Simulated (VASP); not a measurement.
# CuO (P4/mmm) in VASP: further runs, part 2 of 2

VASP 6.6.1. The steps go on from the part before.

## (3) Single point, LDA

Input file INCAR:

```
ALGO = Normal ; EDIFF = 1E-6
ENCUT = 820 ; GGA_COMPAT = F
ISIF = 2 ; ISMEAR = -1
LASPH = T ; LCHARG = F
LREAL = F ; LWAVE = F
NBANDS = 46 ; NELM = 120
PREC = Accurate ; SIGMA = 0.05
```

Input file KPOINTS:

```
k-points
0
Gamma
  7 7 7
```

Input file POSCAR:

```
CuO
1.0
    4.1609370000      0.0000000000      0.0000000000
    0.0000000000      4.1609370000      0.0000000000
    0.0000000000      0.0000000000      3.8876430000
Cu O
3 3
Direct
    0.5000000000      0.0000000000      0.5000000000
    0.0000000000      0.5000000000      0.5000000000
    0.0000000000      0.0000000000      0.0000000000
    0.0000000000      0.0000000000      0.5000000000
    0.5000000000      0.0000000000      0.0000000000
    0.0000000000      0.5000000000      0.0000000000
```

Potentials or basis: VASP PAW LDA potentials, release 64 (Cu_sv_GW, O).

Run with:

```bash
> cat potpaw_LDA.64/Cu_sv_GW/POTCAR potpaw_LDA.64/O/POTCAR > POTCAR
> mpirun -np 1 vasp_std > vasp.out
```

OUTCAR:

```text
EDIFF = 1E-6
   ENCUT = 820
   ISIF = 2
   ISMEAR = -1
   LASPH = T
   LREAL = F
   NELM = 120
   PREC = Accurate

 ion  position               nearest neighbor table
   1  0.500  0.000  0.500-   5 1.94   5 1.94   4 2.08   4 2.08
   2  0.000  0.500  0.500-   6 1.94   6 1.94   4 2.08   4 2.08
   3  0.000  0.000  0.000-   4 1.94   4 1.94   6 2.08   5 2.08   6 2.08   5 2.08
   4  0.000  0.000  0.500-   3 1.94   3 1.94   1 2.08   2 2.08   2 2.08   1 2.08
   5  0.500  0.000  0.000-   1 1.94   1 1.94   3 2.08   3 2.08
   6  0.000  0.500  0.000-   2 1.94   2 1.94   3 2.08   3 2.08

  LATTYP: Found a simple tetragonal cell.
 ALAT       =     4.1609370000
 C/A-ratio  =     0.9343191209

  Lattice vectors:

 A1 = (   4.1609370000,   0.0000000000,   0.0000000000)
 A2 = (   0.0000000000,   4.1609370000,   0.0000000000)
 A3 = (   0.0000000000,   0.0000000000,   3.8876430000)

Analysis of symmetry for initial positions (statically):
=====================================================================
 Subroutine PRICEL returns:
 Original cell was already a primitive cell.
[... 181 lines left out ...]
 cond. band min:       3.7528982040   @ k =   0.4286   0.2857   0.4286
 fundamental gap:      0.0158594078
 Fermi energy:         3.7519490377

 k-point     1 :       0.0000    0.0000    0.0000
  band No.  band energies     occupation
      1    -107.7641      2.00000
      2    -107.2950      2.00000
      3    -107.2939      2.00000
      4     -65.7908      2.00000
      5     -65.6895      2.00000
      6     -65.6895      2.00000
[... 1165 lines left out ...]
     45      14.6844      0.00000
     46      15.8201      0.00000

 [... further k-points ...]

------------------------ aborting loop because EDIFF is reached ----------------------------------------

  FORCE on cell =-STRESS in cart. coord.  units (eV):
  Direction    XX          YY          ZZ          XY          YZ          ZX
  --------------------------------------------------------------------------------------
  -------------------------------------------------------------------------------------
  Total       -4.0378658     -4.0378658     -6.7919739      0.0000000      0.0000000      0.0000000
  in kB      -96.1155823    -96.1155823   -161.6731628      0.0000000      0.0000000      0.0000000
  external PRESSURE =    -117.9681091 kB  Pullay stress =       0.0000000 kB

 VOLUME and BASIS-vectors are now :
 -----------------------------------------------------------------------------
  energy-cutoff  :      820.00
  volume of cell :       67.31
      direct lattice vectors                 reciprocal lattice vectors
     4.160937000  0.000000000  0.000000000     0.240330483  0.000000000  0.000000000
     0.000000000  4.160937000  0.000000000     0.000000000  0.240330483  0.000000000
     0.000000000  0.000000000  3.887643000     0.000000000  0.000000000  0.257225265

 POSITION                                       TOTAL-FORCE (eV/Angst)
 -----------------------------------------------------------------------------------
      2.08047      0.00000      1.94382         0.000000      0.000000      0.000000
      0.00000      2.08047      1.94382         0.000000      0.000000      0.000000
      0.00000      0.00000      0.00000         0.000000      0.000000      0.000000
      0.00000      0.00000      1.94382         0.000000      0.000000      0.000000
      2.08047      0.00000      0.00000         0.000000      0.000000      0.000000
      0.00000      2.08047      0.00000         0.000000      0.000000      0.000000
 -----------------------------------------------------------------------------------
    total drift:                               -0.000000     -0.000000     -0.000000

  FREE ENERGIE OF THE ION-ELECTRON SYSTEM (eV)
  ---------------------------------------------------
  free  energy   TOTEN  =       -33.6315120350 eV

  energy  without entropy=      -33.5989438943  energy(sigma->0) =      -33.61522796
```

OSZICAR:

```text
N       E                     dE             d eps       ncg     rms          rms(c)
DAV:   1     0.207503166786E+04    0.20750E+04   -0.53106E+04  5228   0.609E+03
DAV:   2     0.321663170282E+03   -0.17534E+04   -0.16764E+04  5416   0.140E+03
DAV:   3    -0.147967449400E+02   -0.33646E+03   -0.31766E+03  7264   0.866E+02
DAV:   4    -0.415861521248E+02   -0.26789E+02   -0.25969E+02  7312   0.267E+02
DAV:   5    -0.431312527917E+02   -0.15451E+01   -0.15214E+01  7000   0.536E+01    0.209E+01
DAV:   6    -0.413023833680E+02    0.18289E+01   -0.88221E+01  6544   0.378E+02    0.221E+01
DAV:   7    -0.340024304658E+02    0.73000E+01   -0.43792E+01  5840   0.318E+02    0.590E+00
DAV:   8    -0.338721356203E+02    0.13029E+00   -0.33189E+00  7056   0.325E+01    0.399E+00
DAV:   9    -0.338213282243E+02    0.50807E-01   -0.13923E+00  6872   0.583E+01    0.447E+00
DAV:  10    -0.336948777324E+02    0.12645E+00   -0.11419E+00  6328   0.494E+01    0.228E+00
DAV:  11    -0.336362146985E+02    0.58663E-01   -0.20124E-01  6944   0.177E+01    0.636E-01
DAV:  12    -0.336323458581E+02    0.38688E-02   -0.36270E-02  6496   0.396E+00    0.251E-01
DAV:  13    -0.336317400426E+02    0.60582E-03   -0.20010E-03  7096   0.154E+00    0.147E-01
DAV:  14    -0.336315160730E+02    0.22397E-03   -0.75361E-04  7048   0.911E-01    0.244E-02
DAV:  15    -0.336315146714E+02    0.14017E-05   -0.11927E-04  6736   0.217E-01    0.153E-02
DAV:  16    -0.336315123468E+02    0.23246E-05   -0.33555E-06  2936   0.817E-02    0.594E-03
DAV:  17    -0.336315120350E+02    0.31172E-06   -0.23014E-06  3248   0.494E-02
   1 F= -.33631512E+02 E0= -.33615228E+02  d E =-.325681E-01
```

stdout:

```text
POSCAR found type information on POSCAR CuO
 POSCAR found :  2 types and       6 ions
 scaLAPACK will be used
 LDA part: xc-table for (Slater(with rela. corr.)+CA(PZ))
 , standard interpolation
 POSCAR, INCAR and KPOINTS ok, starting setup
 FFT: planning ... GRIDC
 FFT: planning ... GRID_SOFT
 FFT: planning ... GRID
 WAVECAR not read
 entering main loop
```

It took 8.3 min on 1 thread of Intel Xeon Platinum 8488C (Sapphire Rapids), shared host; peak memory 0.34 GiB.

Results:

```
Free energy            : -33.6315 eV
Pressure               : -11.8 GPa
Band gap on the k mesh : zero (an odd number of electrons rules out a gap without spin polarisation)
```

Stress tensor (GPa, compression positive):
```
 -9.61   0.00   0.00
  0.00  -9.61   0.00
  0.00   0.00 -16.17
```

Levels at points of the mesh, in eV from the Fermi level:
| k point | band 34 | band 35 | band 36 | band 37 | band 38 | band 39 | band 40 | band 41 | band 42 | band 43 |
| --- | --- | --- | --- | --- | --- | --- | --- | --- | --- | --- |
| (0.00, 0.00, 0.00) | -1.73 | -1.53 | -1.51 | -1.46 | -1.46 | -1.40 | 1.26 | 5.91 | 7.39 | 8.68 |

Caveat: the stress differs along the axes, from -16 to -10 GPa; an odd number of electrons without spin polarisation forces a metal; a magnetic or distorted state may lie lower; semilocal functionals often make such compounds metallic where correlation or magnetic order opens a gap, which also shifts bond lengths.

The gap in the log of VASP goes by the Fermi energy; the results here count the filled bands.